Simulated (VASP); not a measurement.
# PtC2 (P-4m2) in VASP: further runs

PtC2 is run at these levels: PBE; tasks: single point, relaxation of cell and atoms.

Everything below comes from runs of VASP 6.6.1. Logs are shortened: lines on timing, memory, paths and dates and some standing lists are left out, and cuts for length are marked.

**1. The cell of the first run**

The structure is tetragonal, space group P-4m2 (No. 115). The conventional cell has a = 3.200 Å, b = 3.200 Å, c = 4.882 Å, α = 90.00°, β = 90.00°, γ = 90.00°. Within 2.6 Å of Pt (site symmetry -4m2) lie 4 C at 1.94 Å. C (site symmetry 2mm) has 2 Pt at 1.94 Å within 2.6 Å.

**2. Single point, PBE (atoms taken out)**

Contents of INCAR:

```
SYSTEM = PtC2
PREC = Accurate
ENCUT = 520
EDIFF = 1E-7
ISMEAR = 0
SIGMA = 0.1
LREAL = .False.
LASPH = .True.
NELM = 80
ALGO = Normal
ISIF = 2
LWAVE = .False.
LCHARG = .False.
GGA = PE
NBANDS = 16
```

Contents of KPOINTS:

```
regular mesh
0
Gamma
  6 6 4
  0 0 0
```

Contents of POSCAR:

```
PtC2
1.0
    3.2000348947      0.0000000000      0.0000000000
    0.0000000000      3.2000348947      0.0000000000
    0.0000000000      0.0000000000      4.8817277547
Pt C
1 2
Direct
    0.0000000000      0.0000000000      0.0000000000
    0.5000000000      0.0000000000      0.2258013243
    0.0000000000      0.5000000000      0.7741986757
```

Potentials or basis: VASP PAW PBE potentials, release 64 (Pt, C).

Command:

```sh
$ cat potpaw_PBE.64/Pt/POTCAR potpaw_PBE.64/C/POTCAR > POTCAR
$ mpirun -np 1 vasp_std > vasp.out
```

OUTCAR:

```text
SYSTEM = PtC2
   PREC = Accurate
   ENCUT = 520
   EDIFF = 1E-7
   ISMEAR = 0
   LREAL = .False.
   LASPH = .True.
   NELM = 80
   ISIF = 2
   GGA = PE

 ion  position               nearest neighbor table
   1  0.000  0.000  0.000-   2 1.94   3 1.94   3 1.94   2 1.94
   2  0.500  0.000  0.226-   1 1.94   1 1.94
   3  0.000  0.500  0.774-   1 1.94   1 1.94

  LATTYP: Found a simple tetragonal cell.
 ALAT       =     3.2000348947
 C/A-ratio  =     1.5255232881

  Lattice vectors:

 A1 = (   3.2000348947,   0.0000000000,   0.0000000000)
 A2 = (   0.0000000000,   3.2000348947,   0.0000000000)
 A3 = (   0.0000000000,   0.0000000000,   4.8817277547)

Analysis of symmetry for initial positions (statically):
=====================================================================
 Subroutine PRICEL returns:
 Original cell was already a primitive cell.

 Routine SETGRP: Setting up the symmetry group for a
 simple tetragonal supercell.

 Subroutine GETGRP returns: Found  8 space group operations
 (whereof  8 operations were pure point group operations)
 out of a pool of 16 trial point group operations.

The static configuration has the point symmetry D_2d.

Analysis of symmetry for dynamics (positions and initial velocities):
=====================================================================
 Subroutine PRICEL returns:
 Original cell was already a primitive cell.

 Routine SETGRP: Setting up the symmetry group for a
 simple tetragonal supercell.

 Subroutine GETGRP returns: Found  8 space group operations
 (whereof  8 operations were pure point group operations)
 out of a pool of 16 trial point group operations.

The dynamic configuration has the point symmetry D_2d.

 Subroutine INISYM returns: Found  8 space group operations
 (whereof  8 operations are pure point group operations),
 and found     1 'primitive' translations

----------------------------------------------------------------------------------------

                                     Primitive cell

  volume of cell :      49.9900

  direct lattice vectors                    reciprocal lattice vectors
     3.200034895  0.000000000  0.000000000     0.312496592  0.000000000  0.000000000
     0.000000000  3.200034895  0.000000000     0.000000000  0.312496592  0.000000000
     0.000000000  0.000000000  4.881727755     0.000000000  0.000000000  0.204845508

  length of vectors
     3.200034895  3.200034895  4.881727755     0.312496592  0.312496592  0.204845508

  position of ions in fractional coordinates (direct lattice)
[... 84 lines left out ...]
   NSW    =      0    number of steps for IOM
   IBRION =     -1    ionic relax: 0-MD 1-quasi-New 2-CG
   NFREE  =      0    steps in history (QN), initial steepest desc. (CG)
   ISIF   =      2    stress and relaxation
   ISYM   =      2    0-nonsym 1-usesym 2-fastsym
   POTIM  = 0.5000    time-step for ionic-motion
   TEBEG  =    0.0;   TEEND  =   0.0 temperature during run
   PSTRESS=    0.0 pullay stress
   NELECT =      18.0000    total number of electrons
   NUPDOWN=      -1.0000    fix difference up-down
   EMIN   =  10.00;   EMAX   =-10.00  energy-range for DOS
   EFERMI =   0.00;   METHOD = LEGACY
   ISMEAR =     0;   SIGMA  =   0.10  broadening in eV -4-tet -1-fermi 0-gaus
   EFERMI_NEDOS =   21; number of points for ismear=-14 and -15
   IALGO  =     38    algorithm
   IMIX   =      4    mixing-type and parameters
     AMIX     =   0.40;   BMIX     =  1.00
     AMIX_MAG =   1.60;   BMIX_MAG =  1.00
  volume/ion in A,a.u.               =      16.66       112.45
  Fermi-wavevector in a.u.,A,eV,Ry     =   1.164675  2.200916 18.455859  1.356467
  Thomas-Fermi vector in A             =   2.301210
   LORBIT       =      0    0 simple, 1 ext, 2 COOP (PROOUT), +10 PAW based schemes
   GGA     = PE    functional components
   LHFCALC =     F    Hartree Fock is set to
   AEXX    =    0.0000 exact exchange contribution
   IVDW    =     0    specifies the selected vdW correction
   LEPSILON=     F    determine dielectric tensor
   LRPA    =     F    only Hartree local field effects (RPA)
 non-spin polarized calculation
 Gauss-broadening in eV      SIGMA  =   0.10
  energy-cutoff  :      520.00
  volume of cell :       49.99
 maximum number of plane-waves:      1368
 NGX is ok and might be reduce to    24

 number of electron      18.0000001 magnetization

 Free energy of the ion-electron system (eV)
  ---------------------------------------------------
  ext. energy  EPLUGINS =         0.00000000
  ---------------------------------------------------
  free energy    TOTEN  =       -17.52515901 eV

  energy without entropy =      -17.51727899  energy(sigma->0) =      -17.52121900

 E-fermi :   3.3604     XC(G=0):  -9.6852

 val. band max:        3.3446741918   @ k =   0.5000   0.5000   0.5000
 cond. band min:       3.3727324964   @ k =   0.0000   0.0000   0.2500
 fundamental gap:      0.0280583046
 Fermi energy:         3.3604065433

 k-point     1 :       0.0000    0.0000    0.0000
  band No.  band energies     occupation
      1      -9.5562      2.00000
      2      -7.8549      2.00000
      3      -3.1937      2.00000
      4      -3.1937      2.00000
      5      -2.9610      2.00000
      6      -1.5459      2.00000
[... 433 lines left out ...]
      3      -3.0131      2.00000
      4      -2.6310      2.00000
      5      -1.8333      2.00000
      6      -1.4867      2.00000
[... 8 lines left out ...]
     15      12.5208      0.00000
     16      14.5387      0.00000

 [... further k-points ...]

------------------------ aborting loop because EDIFF is reached ----------------------------------------

  FORCE on cell =-STRESS in cart. coord.  units (eV):
  Direction    XX          YY          ZZ          XY          YZ          ZX
  --------------------------------------------------------------------------------------
  -------------------------------------------------------------------------------------
  Total        0.1086199      0.1086199      0.1158440      0.0000000      0.0000000      0.0000000
  in kB        3.4812644      3.4812644      3.7127972      0.0000000      0.0000000      0.0000000
  external PRESSURE =       3.5584420 kB  Pullay stress =       0.0000000 kB

 VOLUME and BASIS-vectors are now :
 -----------------------------------------------------------------------------
  energy-cutoff  :      520.00
  volume of cell :       49.99
      direct lattice vectors                 reciprocal lattice vectors
     3.200034895  0.000000000  0.000000000     0.312496592  0.000000000  0.000000000
     0.000000000  3.200034895  0.000000000     0.000000000  0.312496592  0.000000000
     0.000000000  0.000000000  4.881727755     0.000000000  0.000000000  0.204845508

 POSITION                                       TOTAL-FORCE (eV/Angst)
 -----------------------------------------------------------------------------------
      0.00000      0.00000      0.00000        -0.000000     -0.000000      0.000000
      1.60002      0.00000      1.10230        -0.000000      0.000000      0.041957
      0.00000      1.60002      3.77943         0.000000     -0.000000     -0.041957
 -----------------------------------------------------------------------------------
    total drift:                                0.000000     -0.000000      0.000000

  FREE ENERGIE OF THE ION-ELECTRON SYSTEM (eV)
  ---------------------------------------------------
  free  energy   TOTEN  =       -17.5251590109 eV

  energy  without entropy=      -17.5172789948  energy(sigma->0) =      -17.52121900
```

OSZICAR:

```text
N       E                     dE             d eps       ncg     rms          rms(c)
DAV:   1     0.695396209770E+02    0.69540E+02   -0.84448E+03   984   0.988E+02
DAV:   2    -0.184807801651E+02   -0.88020E+02   -0.82402E+02  1232   0.201E+02
DAV:   3    -0.219661142759E+02   -0.34853E+01   -0.34481E+01  1240   0.405E+01
DAV:   4    -0.220005018605E+02   -0.34388E-01   -0.34379E-01  1240   0.460E+00
DAV:   5    -0.220010224302E+02   -0.52057E-03   -0.52055E-03  1256   0.527E-01    0.259E+01
DAV:   6    -0.203938476733E+02    0.16072E+01   -0.23145E+01  1208   0.525E+01    0.201E+01
DAV:   7    -0.175701446328E+02    0.28237E+01   -0.63000E+00  1080   0.264E+01    0.427E+00
DAV:   8    -0.175594378475E+02    0.10707E-01   -0.80006E-01  1304   0.642E+00    0.234E+00
DAV:   9    -0.175256707731E+02    0.33767E-01   -0.84742E-02  1200   0.315E+00    0.286E-01
DAV:  10    -0.175251975028E+02    0.47327E-03   -0.53672E-03  1160   0.691E-01    0.108E-01
DAV:  11    -0.175251483866E+02    0.49116E-04   -0.25987E-04  1344   0.139E-01    0.532E-02
DAV:  12    -0.175251607045E+02   -0.12318E-04   -0.45459E-05  1272   0.470E-02    0.939E-03
DAV:  13    -0.175251592734E+02    0.14311E-05   -0.42047E-06  1408   0.150E-02    0.445E-03
DAV:  14    -0.175251590255E+02    0.24795E-06   -0.43066E-07  1224   0.467E-03    0.195E-03
DAV:  15    -0.175251590109E+02    0.14599E-07   -0.89324E-08  1112   0.266E-03
   1 F= -.17525159E+02 E0= -.17521219E+02  d E =-.788002E-02
```

stdout:

```text
POSCAR found type information on POSCAR PtC
 POSCAR found :  2 types and       3 ions
 scaLAPACK will be used
 LDA part: xc-table for (Slater+PW92), standard interpolation
 POSCAR, INCAR and KPOINTS ok, starting setup
 FFT: planning ... GRIDC
 FFT: planning ... GRID_SOFT
 FFT: planning ... GRID
 WAVECAR not read
 entering main loop
```

It took 7.8 s on 1 thread of Intel Xeon 6975P-C (Granite Rapids), shared host; peak memory 0.16 GiB.

What came out:

```yaml
Free_energy: -17.5252 eV
Pressure: 0.4 GPa
Largest_force: 0.042 eV/Å
Band_gap_on_the_k_mesh: zero (bands 9 and 10 overlap by 1.20 eV)
```

Forces on the atoms (eV/Å):
```
Pt   0.000  0.000  0.000
C    0.000  0.000  0.042
C    0.000  0.000 -0.042
```

Caveat: the cell differs from its parent crystal (atoms taken out); spin-orbit coupling is left out, which moves the levels of the heavy elements.

**3. Single point, PBE (atoms taken out)**

Contents of INCAR:

```
SYSTEM = PtC2
  PREC = Accurate
  ENCUT = 520
  EDIFF = 1E-6
  ISMEAR = 0
  SIGMA = 0.1
  LREAL = .FALSE.
  LASPH = .TRUE.
  NELM = 60
  ALGO = Normal
  ISIF = 2
  LWAVE = .FALSE.
  LCHARG = .FALSE.
  GGA = PE
  NBANDS = 16
```

Contents of KPOINTS:

```
Automatic mesh
0
G
  6 6 4
  0 0 0
```

Contents of POSCAR:

```
PtC2
1.0
    3.3264070700      0.0000000000      0.0000000000
    0.0000000000      3.3264070700      0.0000000000
    0.0000000000      0.0000000000      4.7042499900
Pt C
1 2
Direct
    0.0000000000      0.0000000000      0.0000000000
    0.5000000000      0.0000000000      0.2500000000
    0.0000000000      0.5000000000      0.7500000000
```

Potentials or basis: VASP PAW PBE potentials, release 64 (Pt, C).

Command:

```sh
$ cat potpaw_PBE.64/Pt/POTCAR potpaw_PBE.64/C/POTCAR > POTCAR
$ mpirun -np 1 vasp_std > vasp.out
```

Wall time 10 s (1 thread of Intel Xeon 6975P-C (Granite Rapids), shared host); peak memory 0.18 GiB.

The run converged. Its results:

```
Free energy            : -17.1959 eV
Pressure               : -13.4 GPa
Largest force          : 1.719 eV/Å
Band gap on the k mesh : zero (bands 9 and 10 overlap by 0.89 eV)
```

Forces on the atoms (eV/Å):
```
Pt   0.000  0.000  0.000
C    0.000  0.000 -1.719
C    0.000  0.000  1.719
```

Stress tensor (GPa, compression positive):
```
-14.28   0.00   0.00
  0.00 -14.28   0.00
  0.00   0.00 -11.60
```

Levels at points of the mesh, in eV from the Fermi level:
| k point | band 7 | band 8 | band 9 | band 10 | band 11 | band 12 |
| --- | --- | --- | --- | --- | --- | --- |
| (0.00, 0.00, 0.00) | -3.37 | -0.38 | -0.06 | -0.06 | 3.40 | 4.23 |
| (0.50, 0.00, 0.00) | -3.43 | -2.35 | -0.82 | 1.25 | 1.99 | 2.13 |
| (0.50, 0.50, 0.00) | -2.79 | -2.25 | -0.02 | -0.02 | 0.10 | 0.73 |
| (0.00, 0.00, 0.50) | -3.37 | 0.29 | 0.29 | 0.58 | 2.80 | 3.88 |
| (0.50, 0.00, 0.50) | -4.09 | -2.94 | -1.60 | 1.90 | 2.07 | 3.23 |
| (0.50, 0.50, 0.50) | -2.37 | -2.22 | -0.91 | -0.60 | -0.60 | -0.33 |

Caveat: the cell differs from its parent crystal (atoms taken out); the cell stands under tension; spin-orbit coupling is left out, which moves the levels of the heavy elements; forces of over 1 eV/Å act on the atoms, so gaps and moduli don't describe the material at rest.

**4. Relaxation of cell and atoms, PBE (atoms taken out)**

Contents of INCAR:

```
SYSTEM = PtC2
ALGO = Normal
EDIFF = 1E-6
EDIFFG = -0.04
ENCUT = 600
GGA = PE
IBRION = 2
ISIF = 3
ISMEAR = 0
LASPH = .TRUE.
LCHARG = .FALSE.
LREAL = .FALSE.
LWAVE = .FALSE.
NELM = 60
NSW = 90
PREC = Accurate
SIGMA = 0.1
```

Contents of KPOINTS:

```
k-points
0
G
  6 6 4
  0 0 0
```

POSCAR is that of step 3.

Command:

```sh
$ cat potpaw_PBE.64/Pt/POTCAR potpaw_PBE.64/C/POTCAR > POTCAR
$ mpirun -np 1 vasp_std > vasp.out
```

It took 82 s on 1 thread of Intel Xeon 6975P-C (Granite Rapids), shared host; peak memory 0.2 GiB.

Results (log left out):

* Free energy: -17.5269 eV
* Relaxed volume: 16.55 Å³/atom
* Relaxed cell: a = 3.196 Å, b = 3.196 Å, c = 4.860 Å, α = 90.00°, β = 90.00°, γ = 90.00°
* Space group after relaxing (to 0.1 Å): P-4m2 (No. 115)
* Energy gained by relaxing: 110.3 meV/atom
* Ionic steps: 15
* Pressure after relaxing: 0.1 GPa
* Largest force after relaxing: 0.009 eV/Å
* Band gap on the k mesh: zero (bands 9 and 10 overlap by 1.20 eV)

Forces on the atoms (eV/Å):
```
Pt   0.000  0.000  0.000
C    0.000  0.000 -0.009
C    0.000  0.000  0.009
```

Step by step:
| step | energy change (eV) | largest force (eV/Å) | pressure (GPa) | volume (Å³) |
| --- | --- | --- | --- | --- |
| 1 | 0.0000 | 1.7198 | -13.40 | 52.05 |
| 2 | 0.1618 | 2.7196 | 26.66 | 41.86 |
| 3 | -0.3168 | 0.1569 | -0.29 | 46.98 |
| 4 | -0.3172 | 0.1046 | 0.16 | 46.86 |
| 5 | -0.3171 | 0.0621 | 0.54 | 46.76 |
| 6 | -0.3186 | 0.0487 | 0.57 | 46.91 |
| 7 | -0.3223 | 0.0088 | 0.67 | 47.37 |
| 8 | -0.3271 | 0.0718 | 0.93 | 48.28 |
| 9 | -0.3285 | 0.0456 | -0.11 | 48.72 |
| 10 | -0.3285 | 0.0501 | -0.17 | 48.74 |
| 11 | -0.3288 | 0.0539 | -0.21 | 48.84 |
| 12 | -0.3295 | 0.0639 | -0.33 | 49.11 |
| 13 | -0.3303 | 0.0849 | -0.57 | 49.66 |
| 14 | -0.3308 | 0.0461 | -0.24 | 49.65 |
| 15 | -0.3310 | 0.0086 | 0.07 | 49.64 |

Final structure:
```
Pt C
1.0
     3.19591    0.00000    0.00000
     0.00000    3.19591    0.00000
     0.00000    0.00000    4.85962
Pt C
1 2
Direct
  0.00000 0.00000 0.00000
  0.50000 0.00000 0.22821
  0.00000 0.50000 0.77179
```

Levels at points of the mesh, in eV from the Fermi level:
```tsv
k point	band 5	band 6	band 7	band 8	band 9	band 10	band 11	band 12	band 13
(0.00, 0.00, 0.00)	-6.34	-4.90	-3.86	-0.22	-0.07	-0.07	4.02	4.90	4.90
(0.50, 0.00, 0.00)	-5.18	-5.03	-3.98	-2.66	-1.04	1.45	2.44	2.50	3.55
(0.50, 0.50, 0.00)	-5.12	-2.91	-2.91	-2.52	-0.32	-0.24	-0.24	0.69	1.39
(0.00, 0.00, 0.50)	-6.05	-5.75	-3.85	0.12	0.12	1.00	3.12	4.67	4.67
(0.50, 0.00, 0.50)	-5.18	-4.84	-4.46	-3.22	-1.51	1.90	2.40	3.71	3.73
(0.50, 0.50, 0.50)	-5.20	-2.66	-2.66	-2.50	-0.96	-0.56	-0.56	-0.07	2.06
```

Caveat: the cell differs from its parent crystal (atoms taken out); spin-orbit coupling is left out, which moves the levels of the heavy elements.

(Part 1 of 2 ends here.)

The gap in the log of VASP goes by the Fermi energy; the results here count the filled bands.